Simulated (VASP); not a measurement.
# Be (P6_3/mmc) in VASP: single point with LDA

Aim: the single point of Be with LDA.

Everything below comes from runs of VASP 6.6.1. Logs are shortened: lines on timing, memory, paths and dates and some standing lists are left out, and cuts for length are marked.

### Step 1. The cell of the first run

It takes space group P6_3/mmc (No. 194, hexagonal). The conventional cell has a = 2.226 Å, b = 2.226 Å, c = 3.517 Å, α = 90.00°, β = 90.00°, γ = 120.00°. Within 2.9 Å of Be (site symmetry -6m2) lie 12 Be at 2.18 to 2.23 Å.

### Step 2. Single point, LDA

INCAR

```
SYSTEM = Be
ALGO     = Normal         ! electronic algorithm
EDIFF    = 1E-6           ! SCF threshold, eV
ENCUT    = 520            ! plane-wave cutoff, eV
GGA      = CA             ! functional
ISIF     = 2              ! what is computed and relaxed
ISMEAR   = -1             ! smearing method
LASPH    = .TRUE.         ! aspherical terms in the spheres
LCHARG   = .FALSE.        ! write CHGCAR
LREAL    = .FALSE.        ! projectors in reciprocal space
LWAVE    = .FALSE.        ! write WAVECAR
NBANDS   = 9              ! bands
NELM     = 80             ! most SCF steps
PREC     = Accurate       ! precision mode
SIGMA    = 0.1            ! smearing width, eV
```

KPOINTS

```
k-points
0
G
  22 22 12
  0 0 0
```

POSCAR

```
Be
1.0
    2.2259031090      0.0000000000      0.0000000000
   -1.1129515545      1.9276886387      0.0000000000
    0.0000000000      0.0000000000      3.5172577067
Be
2
Direct
    0.3333333333      0.6666666667      0.2500000000
    0.6666666667      0.3333333333      0.7500000000
```

Potentials or basis: VASP PAW LDA potentials, release 64 (Be).

The run is started by

```bash
cat potpaw_LDA.64/Be/POTCAR > POTCAR
mpirun -np 1 vasp_std > vasp.out
```

OUTCAR:

```text
SYSTEM = Be
   EDIFF = 1E-6
   ENCUT = 520
   GGA = CA
   ISIF = 2
   ISMEAR = -1
   LASPH = .TRUE.
   LREAL = .FALSE.
   NELM = 80
   PREC = Accurate

 ion  position               nearest neighbor table
   1  0.333  0.667  0.250-   2 2.18   2 2.18   2 2.18   2 2.18   2 2.18   2 2.18
   2  0.667  0.333  0.750-   1 2.18   1 2.18   1 2.18   1 2.18   1 2.18   1 2.18

  LATTYP: Found a hexagonal cell.
 ALAT       =     2.2259031090
 C/A-ratio  =     1.5801486114

  Lattice vectors:

 A1 = (   2.2259031090,   0.0000000000,   0.0000000000)
 A2 = (  -1.1129515545,   1.9276886387,   0.0000000000)
 A3 = (   0.0000000000,   0.0000000000,   3.5172577067)

Analysis of symmetry for initial positions (statically):
=====================================================================
 Subroutine PRICEL returns:
 Original cell was already a primitive cell.

 Routine SETGRP: Setting up the symmetry group for a
 hexagonal supercell.

 Subroutine GETGRP returns: Found 24 space group operations
 (whereof 12 operations were pure point group operations)
 out of a pool of 24 trial point group operations.

The static configuration has the point symmetry D_3d.
 The point group associated with its full space group is D_6h.

Analysis of symmetry for dynamics (positions and initial velocities):
=====================================================================
 Subroutine PRICEL returns:
 Original cell was already a primitive cell.

 Routine SETGRP: Setting up the symmetry group for a
 hexagonal supercell.

 Subroutine GETGRP returns: Found 24 space group operations
 (whereof 12 operations were pure point group operations)
 out of a pool of 24 trial point group operations.

The dynamic configuration has the point symmetry D_3d.
 The point group associated with its full space group is D_6h.

 Subroutine INISYM returns: Found 24 space group operations
 (whereof 12 operations are pure point group operations),
 and found     1 'primitive' translations

----------------------------------------------------------------------------------------

                                     Primitive cell

  volume of cell :      15.0920

  direct lattice vectors                    reciprocal lattice vectors
     2.225903109  0.000000000  0.000000000     0.449255853  0.259377988  0.000000000
    -1.112951554  1.927688639  0.000000000     0.000000000  0.518755975  0.000000000
     0.000000000  0.000000000  3.517257707     0.000000000  0.000000000  0.284312406

  length of vectors
     2.225903109  2.225903109  3.517257707     0.518755975  0.518755975  0.284312406

  position of ions in fractional coordinates (direct lattice)
[... 87 lines left out ...]
   POTIM  = 0.5000    time-step for ionic-motion
   TEBEG  =    0.0;   TEEND  =   0.0 temperature during run
   PSTRESS=    0.0 pullay stress
   NELECT =       4.0000    total number of electrons
   NUPDOWN=      -1.0000    fix difference up-down
   EMIN   =  10.00;   EMAX   =-10.00  energy-range for DOS
   EFERMI =   0.00;   METHOD = LEGACY
   ISMEAR =    -1;   SIGMA  =   0.10  broadening in eV -4-tet -1-fermi 0-gaus
   EFERMI_NEDOS =   21; number of points for ismear=-14 and -15
   IALGO  =     38    algorithm
   IMIX   =      4    mixing-type and parameters
     AMIX     =   0.40;   BMIX     =  1.00
     AMIX_MAG =   1.60;   BMIX_MAG =  1.00
  volume/ion in A,a.u.               =       7.55        50.92
  Fermi-wavevector in a.u.,A,eV,Ry     =   1.051588  1.987214 15.045837  1.105838
  Thomas-Fermi vector in A             =   2.186637
   LORBIT       =      0    0 simple, 1 ext, 2 COOP (PROOUT), +10 PAW based schemes
   GGA     = CA    functional components
   LHFCALC =     F    Hartree Fock is set to
   AEXX    =    0.0000 exact exchange contribution
   IVDW    =     0    specifies the selected vdW correction
   LEPSILON=     F    determine dielectric tensor
   LRPA    =     F    only Hartree local field effects (RPA)
 non-spin polarized calculation
  energy-cutoff  :      520.00
  volume of cell :       15.09
 maximum number of plane-waves:       424
 NGX is ok and might be reduce to    18

 number of electron       4.0000000 magnetization

 Free energy of the ion-electron system (eV)
  ---------------------------------------------------
  ext. energy  EPLUGINS =         0.00000000
  ---------------------------------------------------
  free energy    TOTEN  =        -8.42260528 eV

  energy without entropy =       -8.41861969  energy(sigma->0) =       -8.42061249

 E-fermi :   7.2798     XC(G=0): -10.7758

 val. band max:        7.2738630868   @ k =   0.2727   0.2273   0.0833
 cond. band min:       7.3067628737   @ k =   0.2727   0.2727   0.0833
 fundamental gap:      0.0328997869
 Fermi energy:         7.2797920890

 k-point     1 :       0.0000    0.0000    0.0000
  band No.  band energies     occupation
      1      -4.2998      2.00000
      2       2.5109      2.00000
      3       8.4850      0.00001
      4      23.5480      0.00000
      5      23.5480      0.00000
      6      26.4565      0.00000
      7      26.4565      0.00000
      8      28.4243      0.00000
      9      35.2134      0.00000
[... 265 lines left out ...]
 k-point    24 :       0.1364    0.0909    0.0000
  band No.  band energies     occupation
      1      -3.1675      2.00000
      2       4.0337      2.00000
      3       8.6578      0.00000
      4      17.8708      0.00000
      5      19.2179      0.00000
      6      25.7538      0.00000
      7      25.8935      0.00000
      8      26.2112      0.00000
      9      30.3584      0.00000

 [... further k-points ...]

------------------------ aborting loop because EDIFF is reached ----------------------------------------

  FORCE on cell =-STRESS in cart. coord.  units (eV):
  Direction    XX          YY          ZZ          XY          YZ          ZX
  --------------------------------------------------------------------------------------
  -------------------------------------------------------------------------------------
  Total        0.0426443      0.0426443      0.0431879     -0.0000000     -0.0000000      0.0000000
  in kB        4.5271388      4.5271388      4.5848508     -0.0000000     -0.0000000      0.0000000
  external PRESSURE =       4.5463762 kB  Pullay stress =       0.0000000 kB

 VOLUME and BASIS-vectors are now :
 -----------------------------------------------------------------------------
  energy-cutoff  :      520.00
  volume of cell :       15.09
      direct lattice vectors                 reciprocal lattice vectors
     2.225903109  0.000000000  0.000000000     0.449255853  0.259377988  0.000000000
    -1.112951554  1.927688639  0.000000000     0.000000000  0.518755975  0.000000000
     0.000000000  0.000000000  3.517257707     0.000000000  0.000000000  0.284312406

 POSITION                                       TOTAL-FORCE (eV/Angst)
 -----------------------------------------------------------------------------------
     -0.00000      1.28513      0.87931         0.000000      0.000000      0.000000
      1.11295      0.64256      2.63794        -0.000000      0.000000      0.000000
 -----------------------------------------------------------------------------------
    total drift:                                0.000000     -0.000000      0.000000

  FREE ENERGIE OF THE ION-ELECTRON SYSTEM (eV)
  ---------------------------------------------------
  free  energy   TOTEN  =        -8.4226052832 eV

  energy  without entropy=       -8.4186196915  energy(sigma->0) =       -8.42061249
```

stdout:

```text
POSCAR found type information on POSCAR Be
 POSCAR found :  1 types and       2 ions
 scaLAPACK will be used
 LDA part: xc-table for (Slater(with rela. corr.)+CA(PZ))
 , standard interpolation
 POSCAR, INCAR and KPOINTS ok, starting setup
 FFT: planning ... GRIDC
 FFT: planning ... GRID_SOFT
 FFT: planning ... GRID
 WAVECAR not read
 entering main loop
```

Wall time 13 s (1 thread of Intel Xeon 8481C, shared host); peak memory 0.15 GiB.

Results:

```yaml
Free_energy: -8.4226 eV
Pressure: 0.5 GPa
Band_gap_on_the_k_mesh: zero (bands 2 and 3 overlap by 1.94 eV)
```

Levels at points of the mesh, in eV from the Fermi level:
| k point | band 1 | band 2 | band 3 | band 4 | band 5 | band 6 |
| --- | --- | --- | --- | --- | --- | --- |
| (0.00, 0.00, 0.00) | -11.58 | -4.77 | 1.21 | 16.27 | 16.27 | 19.18 |
| (0.50, 0.00, 0.00) | -5.27 | -3.23 | 3.55 | 6.53 | 6.90 | 9.53 |
| (0.00, 0.00, 0.50) | -9.43 | -9.43 | 10.82 | 10.82 | 17.93 | 17.93 |
| (0.50, 0.00, 0.50) | -3.89 | -3.89 | 1.70 | 1.70 | 12.19 | 12.19 |

The gap in the log of VASP goes by the Fermi energy; the results here count the filled bands.